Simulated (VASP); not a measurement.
# ZnH20Cl2O10 in VASP: single point with r2SCAN+D3(BJ)

Aim: the single point of ZnH20Cl2O10 with r2SCAN+D3(BJ).

Program: VASP 6.6.1. These are calculated values, not measurements. Logs are shortened: lines on timing, memory, paths and dates and some standing lists are left out, and cuts for length are marked.

## Step 1: The cell of the first run

The cell holds a disordered packing, 33 atoms: a = 7.153 Å, b = 7.153 Å, c = 7.153 Å, α = 90.00°, β = 90.00°, γ = 90.00°.

## Step 2: Single point, r2SCAN+D3(BJ)

The input, POSCAR:

```
ZnH20Cl2O10
1.0
    7.1530900000      0.0000000000      0.0000000000
    0.0000000000      7.1530900000      0.0000000000
    0.0000000000      0.0000000000      7.1530900000
O H Zn Cl
10 20 1 2
Direct
    0.2554280737      0.4728585828      0.4606121271
    0.5526702446      0.2439644965      0.6154123603
    0.1511235005      0.0874866666      0.9342675683
    0.4342039594      0.3667785530     -0.0302386801
    0.2480326684      0.9827780721      0.5946660814
    0.0036347928      0.7881768578      0.1123150974
    0.4986236717      0.7113848700      0.7604685528
    0.7649561239      0.9506241359      0.8949978261
    0.9139686485      0.2790961668      0.5266954561
    0.7047863231      0.4624435034      0.2336193170
    0.3710284646      0.4063558546      0.4920670647
    0.2665421517      0.4708175068      0.3229653199
    0.6820409082      0.2582520281      0.6604837909
    0.5671395159      0.1802298028      0.4928219832
    0.1854163725      0.0298192809      0.8070358405
    0.0638884734      0.1912320410      0.9242439281
    0.4466041948      0.3065947723     -0.1548561531
    0.3929071213      0.2652839542      0.0413247981
    0.3729856607      1.0314004158      0.6073738762
    0.2795435259      0.8476616399      0.5957425392
    0.1222688377      0.8490176972      0.1150831319
   -0.0499364610      0.8301027947     -0.0071437658
    0.4580817521      0.5995870316      0.8224976898
    0.5891300123      0.6666209988      0.6641185837
    0.8245946857      0.9709649955      0.7741269857
    0.6603160313      0.8647451661      0.8586219382
    1.0407250573      0.3368474324      0.5092764106
    0.8495908761      0.3602918459      0.4411240457
    0.7939645664      0.5480288938      0.1809008415
    0.6283717946      0.4059644154      0.1327538169
    0.8140677665     -0.0947003323      0.2829965791
    0.5318540659      1.0119402943      0.2455721933
    0.8819125720      0.7499416336      0.5372363552
```

The input, INCAR.step1:

```
PREC = Accurate ; ENCUT = 580
ISMEAR = -1 ; SIGMA = 0.02
LREAL = Auto ; LASPH = T
NELM = 120 ; NBANDS = 75
GGA = PE ; ALGO = Normal
EDIFF = 1E-5 ; LWAVE = T
LCHARG = F ; GGA_COMPAT = F
```

The input, INCAR.step2:

```
PREC = Accurate ; ENCUT = 580
EDIFF = 1E-6 ; ISMEAR = -1
SIGMA = 0.02 ; LREAL = Auto
LASPH = T ; NELM = 120
ALGO = Normal ; ISIF = 2
LWAVE = F ; LCHARG = T
METAGGA = R2SCAN ; LMIXTAU = T
IVDW = 12 ; VDW_S6 = 1.0
VDW_S8 = 0.78981345 ; VDW_A1 = 0.49484001
VDW_A2 = 5.73083694 ; LELF = T
LVHAR = T ; NBANDS = 75
ISTART = 1 ; GGA_COMPAT = F
```

The input, KPOINTS:

```
regular mesh
0
Gamma
  1 1 1
```

Potentials or basis: VASP PAW PBE potentials, release 64 (O, H, Zn, Cl).

On the command line:

```bash
> cat potpaw_PBE.64/O/POTCAR potpaw_PBE.64/H/POTCAR potpaw_PBE.64/Zn/POTCAR potpaw_PBE.64/Cl/POTCAR > POTCAR
> cp INCAR.step1 INCAR
> mpirun -np 1 vasp_gam > vasp.out
> cp INCAR.step2 INCAR
> mpirun -np 1 vasp_gam > vasp.out
```

OUTCAR:

```text
PREC = Accurate
   ENCUT = 580
   EDIFF = 1E-6
   ISMEAR = -1
   LREAL = Auto
   LASPH = T
   NELM = 120
   ISIF = 2
   METAGGA = R2SCAN
   IVDW = 12
   ISTART = 1
 IVDW          = 12

 ion  position               nearest neighbor table
   1  0.255  0.473  0.461-  11 0.98  12 0.99
   2  0.553  0.244  0.615-  13 0.99  14 0.99
   3  0.151  0.087  0.934-  16 0.97  15 1.03
   4  0.434  0.367  0.970-  18 0.94  17 0.99
   5  0.248  0.983  0.595-  19 0.96  20 0.99
   6  0.004  0.788  0.112-  21 0.95  22 0.98  31 2.01
   7  0.499  0.711  0.760-  23 0.96  24 1.00
   8  0.765  0.951  0.895-  25 0.98  26 1.00
   9  0.914  0.279  0.527-  28 0.96  27 1.00
  10  0.705  0.462  0.234-  29 0.96  30 0.99
  11  0.371  0.406  0.492-   1 0.98
  12  0.267  0.471  0.323-   1 0.99
  13  0.682  0.258  0.660-   2 0.99
  14  0.567  0.180  0.493-   2 0.99
  15  0.185  0.030  0.807-   3 1.03
  16  0.064  0.191  0.924-   3 0.97
[... 12 lines left out ...]
  29  0.794  0.548  0.181-  10 0.96
  30  0.628  0.406  0.133-  10 0.99
  31  0.814  0.905  0.283-   6 2.01  32 2.17  33 2.19
  32  0.532  0.012  0.246-  31 2.17
  33  0.882  0.750  0.537-  31 2.19

  LATTYP: Found a simple cubic cell.
 ALAT       =     7.1530900000

  Lattice vectors:

 A1 = (   7.1530900000,   0.0000000000,   0.0000000000)
 A2 = (   0.0000000000,   7.1530900000,   0.0000000000)
 A3 = (   0.0000000000,   0.0000000000,   7.1530900000)

Analysis of symmetry for initial positions (statically):
=====================================================================
 Subroutine PRICEL returns:
 Original cell was already a primitive cell.

 Routine SETGRP: Setting up the symmetry group for a
 simple cubic supercell.

 Subroutine GETGRP returns: Found  1 space group operations
 (whereof  1 operations were pure point group operations)
 out of a pool of 48 trial point group operations.

The static configuration has the point symmetry C_1 .

Analysis of symmetry for dynamics (positions and initial velocities):
=====================================================================
 Subroutine PRICEL returns:
 Original cell was already a primitive cell.

 Routine SETGRP: Setting up the symmetry group for a
 simple cubic supercell.

 Subroutine GETGRP returns: Found  1 space group operations
 (whereof  1 operations were pure point group operations)
 out of a pool of 48 trial point group operations.

The dynamic configuration has the point symmetry C_1 .

 Subroutine INISYM returns: Found  1 space group operations
 (whereof  1 operations are pure point group operations),
 and found     1 'primitive' translations

----------------------------------------------------------------------------------------

                                     Primitive cell

  volume of cell :     366.0000

  direct lattice vectors                    reciprocal lattice vectors
     7.153090000  0.000000000  0.000000000     0.139799723  0.000000000  0.000000000
     0.000000000  7.153090000  0.000000000     0.000000000  0.139799723  0.000000000
     0.000000000  0.000000000  7.153090000     0.000000000  0.000000000  0.139799723

  length of vectors
     7.153090000  7.153090000  7.153090000     0.139799723  0.139799723  0.139799723

  position of ions in fractional coordinates (direct lattice)
     0.255428074  0.472858583  0.460612127
     0.552670245  0.243964496  0.615412360
     0.151123500  0.087486667  0.934267568
     0.434203959  0.366778553  0.969761320
     0.248032668  0.982778072  0.594666081
     0.003634793  0.788176858  0.112315097
[... 25 lines left out ...]
     0.531854066  0.011940294  0.245572193
     0.881912572  0.749941634  0.537236355

  ion indices of the primitive-cell ions
   primitive index   ion index
                 1           1
                 2           2
                 3           3
                 4           4
                 5           5
                 6           6
[... 25 lines left out ...]
                32          32
                33          33

----------------------------------------------------------------------------------------

 KPOINTS: regular mesh

Automatic generation of k-mesh.
 Grid dimensions read from file:
 generate k-points for:    1    1    1

 Generating k-lattice:

  Cartesian coordinates                     Fractional coordinates (reciprocal lattice)
     0.139799723  0.000000000  0.000000000     1.000000000  0.000000000  0.000000000
     0.000000000  0.139799723  0.000000000     0.000000000  1.000000000  0.000000000
     0.000000000  0.000000000  0.139799723     0.000000000  0.000000000  1.000000000

  Length of vectors
     0.139799723  0.139799723  0.139799723

  Shift w.r.t. Gamma in fractional coordinates (k-lattice)
     0.000000000  0.000000000  0.000000000

 Subroutine IBZKPT returns following result:
 ===========================================

 Found      1 irreducible k-points:

 Following reciprocal coordinates:
            Coordinates               Weight
  0.000000  0.000000  0.000000      1.000000
   k-points           NKPTS =      1   k-points in BZ     NKDIM =      1   number of bands    NBANDS=     75
   number of dos      NEDOS =    301   number of ions     NIONS =     33
   total plane-waves  NPLWV = 175616
   dimension x,y,z NGX =    56 NGY =   56 NGZ =   56
   dimension x,y,z NGXF=   112 NGYF=  112 NGZF=  112
   ions per type =              10  20   1   2
   NGX,Y,Z   is equivalent  to a cutoff of  13.02, 13.02, 13.02 a.u.
   NGXF,Y,Z  is equivalent  to a cutoff of  26.03, 26.03, 26.03 a.u.
 SYSTEM =  unknown system
   PREC   = accura    normal or accurate (medium, high low for compatibility)
   ISTART =      1    job   : 0-new  1-cont  2-samecut
   ICHARG =      0    charge: 1-file 2-atom 10-const
   ISPIN  =      1    spin polarized calculation?
   LNONCOLLINEAR =      F non collinear calculations
   LSORBIT =      F    spin-orbit coupling
   LASPH  =      T    aspherical Exc in radial PAW
   ENCUT  =  580.0 eV  42.63 Ry    6.53 a.u.  14.05 14.05 14.05*2*pi/ulx,y,z
   NELM   =    120;   NELMIN=  2; NELMDL=  0     # of ELM steps
   EDIFF  = 0.1E-05   stopping-criterion for ELM
   LREAL  =      T    real-space projection
   EDIFFG = 0.1E-04   stopping-criterion for IOM
   NSW    =      0    number of steps for IOM
   IBRION =     -1    ionic relax: 0-MD 1-quasi-New 2-CG
   NFREE  =      0    steps in history (QN), initial steepest desc. (CG)
   ISIF   =      2    stress and relaxation
   ISYM   =      2    0-nonsym 1-usesym 2-fastsym
   POTIM  = 0.5000    time-step for ionic-motion
   TEBEG  =    0.0;   TEEND  =   0.0 temperature during run
   PSTRESS=    0.0 pullay stress
   NELECT =     106.0000    total number of electrons
   NUPDOWN=      -1.0000    fix difference up-down
   EMIN   =  10.00;   EMAX   =-10.00  energy-range for DOS
   EFERMI =   0.00;   METHOD = LEGACY
   ISMEAR =    -1;   SIGMA  =   0.02  broadening in eV -4-tet -1-fermi 0-gaus
   EFERMI_NEDOS =   21; number of points for ismear=-14 and -15
   IALGO  =     38    algorithm
   IMIX   =      4    mixing-type and parameters
     AMIX     =   0.40;   BMIX     =  1.00
     AMIX_MAG =   1.60;   BMIX_MAG =  1.00
  volume/ion in A,a.u.               =      11.09        74.85
  Fermi-wavevector in a.u.,A,eV,Ry     =   1.083136  2.046831 15.962140  1.173184
  Thomas-Fermi vector in A             =   2.219195
   LORBIT       =      0    0 simple, 1 ext, 2 COOP (PROOUT), +10 PAW based schemes
   METAGGA = R2SCAN    functional components
   LHFCALC =     F    Hartree Fock is set to
   AEXX    =    0.0000 exact exchange contribution
   IVDW    =    12    specifies the selected vdW correction
   LEPSILON=     F    determine dielectric tensor
   LRPA    =     F    only Hartree local field effects (RPA)
 non-spin polarized calculation
  energy-cutoff  :      580.00
  volume of cell :      366.00
 maximum number of plane-waves:      5817
   NGX = 29   NGY = 29   NGZ = 29

 number of electron     106.0000005 magnetization

 Free energy of the ion-electron system (eV)
  ---------------------------------------------------
  ext. energy  EPLUGINS =         0.00000000
  ---------------------------------------------------
  free energy    TOTEN  =      -181.27700859 eV

  energy without entropy =     -181.27700859  energy(sigma->0) =     -181.27700859

 E-fermi :  -2.6513     XC(G=0):  -7.5660

 val. band max:       -3.2328995836   @ k =   0.0000   0.0000   0.0000
 cond. band min:       1.3214485300   @ k =   0.0000   0.0000   0.0000
 fundamental gap:      4.5543481136
 Fermi energy:        -2.6512739050

 k-point     1 :       0.0000    0.0000    0.0000
  band No.  band energies     occupation
      1     -24.4763      2.00000
      2     -23.5655      2.00000
      3     -23.2642      2.00000
      4     -23.2173      2.00000
      5     -22.9616      2.00000
      6     -22.9033      2.00000
[... 57 lines left out ...]
     64       6.5420      0.00000
     65       6.7459      0.00000
 [bands above 65 left out]

------------------------ aborting loop because EDIFF is reached ----------------------------------------

 Edisp (eV)   -0.77339

 E8    (eV) :    -0.1370

  FORCE on cell =-STRESS in cart. coord.  units (eV):
  Direction    XX          YY          ZZ          XY          YZ          ZX
  --------------------------------------------------------------------------------------
  -------------------------------------------------------------------------------------
  Total      -1.00519    -0.66810    -1.67149     1.63466    -3.39845     0.08753
  in kB      -4.40026    -2.92464    -7.31699     7.15578   -14.87682     0.38319
  external pressure =       -4.88 kB  Pullay stress =        0.00 kB

 VOLUME and BASIS-vectors are now :
 -----------------------------------------------------------------------------
  energy-cutoff  :      580.00
  volume of cell :      366.00
      direct lattice vectors                 reciprocal lattice vectors
     7.153090000  0.000000000  0.000000000     0.139799723  0.000000000  0.000000000
     0.000000000  7.153090000  0.000000000     0.000000000  0.139799723  0.000000000
     0.000000000  0.000000000  7.153090000     0.000000000  0.000000000  0.139799723

 POSITION                                       TOTAL-FORCE (eV/Angst)
 -----------------------------------------------------------------------------------
      1.82710      3.38240      3.29480         0.656317     -0.493553     -1.320400
      3.95330      1.74510      4.40210         0.285788     -0.210807     -0.170586
      1.08100      0.62580      6.68290         0.334581     -0.420541     -0.160815
      3.10590      2.62360      6.93679         0.873928      1.018945     -1.812075
      1.77420      7.02990      4.25370         0.329844     -1.420532      0.255840
      0.02600      5.63790      0.80340        -0.788678     -0.542856      0.332415
[... 25 lines left out ...]
      3.80440      0.08541      1.75660         0.145056     -0.006081      0.104487
      6.30840      5.36440      3.84290        -0.105499      0.015405     -0.024723
 -----------------------------------------------------------------------------------
    total drift:                               -0.001045      0.000739      0.002427

  FREE ENERGIE OF THE ION-ELECTRON SYSTEM (eV)
  ---------------------------------------------------
  free  energy   TOTEN  =      -182.0503951625 eV

  energy  without entropy=     -182.0503951625  energy(sigma->0) =     -182.05039516
```

Run time: 4.5 min. Hardware: 1 thread of Intel Xeon 8481C, shared host; peak memory 0.49 GiB.

What came out:

```yaml
Free_energy: -182.0504 eV
Pressure: -0.5 GPa
Largest_force: 2.255 eV/Å
Band_gap_on_the_k_mesh: 4.55 eV
Dispersion_energy_per_atom: -0.023 eV
```

Forces in eV/Å, atoms in the order of the input:
```
O    0.656 -0.494 -1.320
O    0.286 -0.211 -0.171
O    0.335 -0.421 -0.161
O    0.874  1.019 -1.812
O    0.330 -1.421  0.256
O   -0.789 -0.543  0.332
O    0.963 -0.102 -1.087
O   -0.367 -0.400 -0.679
O    1.456  0.306 -0.240
O   -0.319 -0.421  0.022
H   -0.225  0.180  0.469
H   -0.379  0.336  0.830
H   -0.313 -0.022 -0.444
H   -0.023  0.311  0.476
H   -0.658  1.115  0.618
H    0.356 -0.530 -0.520
H    0.009  0.355  0.632
H   -0.872 -1.498  1.031
H    0.261  0.575  0.031
H   -0.589  0.684 -0.070
H    0.890  0.545  0.114
H   -0.411  0.277 -0.315
H   -0.272 -0.356  0.523
H   -0.656  0.478  0.631
H    0.083 -0.003  0.168
H    0.295  0.429  0.383
H   -0.484 -0.733  0.630
H   -0.948  0.192 -0.487
H    0.044 -0.098 -0.323
H    0.501  0.558  0.160
Zn  -0.071 -0.119  0.242
Cl   0.145 -0.006  0.104
Cl  -0.105  0.015 -0.025
```

Stress tensor (GPa, compression positive):
```
-0.44  0.72  0.04
 0.72 -0.29 -1.49
 0.04 -1.49 -0.73
```

Levels at points of the mesh, in eV from the valence-band top:
```tsv
k point	band 49	band 50	band 51	band 52	band 53	band 54	band 55	band 56	band 57	band 58
(0.00, 0.00, 0.00)	-0.39	-0.25	-0.18	-0.11	0.00	4.55	6.34	7.37	7.96	8.04
```

Caveat: the k points lie up to 0.88 Å⁻¹ apart; the PAW data sets were made with another functional, which shifts forces and pressure a little.
